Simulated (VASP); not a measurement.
Wanted: the native input for a VASP 6.6.1 run.

| Item | Value |
| --- | --- |
| Task | single point |
| Functional | PBE |
| Potentials or basis | VASP PAW PBE potentials, release 64 (Hg, Te) |
| Cutoff | 500 eV |
| k mesh | 12 × 12 × 12 |
| Occupations | gaussian, width 0.1 eV |
| Spin | no spin polarisation |
| Dipole correction | no |
| Further INCAR settings | ALGO = Normal; EDIFF = 1e-06; NBANDS = 16 |

The structure of HgTe lies in POSCAR:

```
HgTe
1.0
    0.0000000000      3.4227105567      3.4227105567
    3.4227105567      0.0000000000      3.4227105567
    3.4227105567      3.4227105567      0.0000000000
Hg Te
1 1
Direct
    0.0000000000      0.0000000000      0.0000000000
    0.2500000000      0.2500000000      0.2500000000
```

The input as run:

INCAR

```
PREC = Accurate
ENCUT = 500
EDIFF = 1E-6
ISMEAR = 0
SIGMA = 0.1
LREAL = False
LASPH = True
NELM = 120
ALGO = Normal
ISIF = 2
LWAVE = False
LCHARG = True
GGA = PE
LELF = True
LVHAR = True
NBANDS = 16
GGA_COMPAT = False
```

KPOINTS

```
regular mesh
0
Gamma
  12 12 12
```

Potentials or basis: VASP PAW PBE potentials, release 64 (Hg, Te).

Run with:

```sh
$ cat potpaw_PBE.64/Hg/POTCAR potpaw_PBE.64/Te/POTCAR > POTCAR
$ mpirun -np 1 vasp_std > vasp.out
```

It gave:

| Property | Result |
| --- | --- |
| Pressure | -2.3 GPa |
| Band gap on the k mesh | zero (filled and empty bands touch) |

Caveat: semilocal functionals underestimate gaps, and a narrow one can read as zero; spin-orbit coupling is left out, which moves the levels of the heavy elements.

Run time: 120 s on 1 thread of Intel Xeon 8481C, with other jobs on the host, peak memory 0.26 GiB.
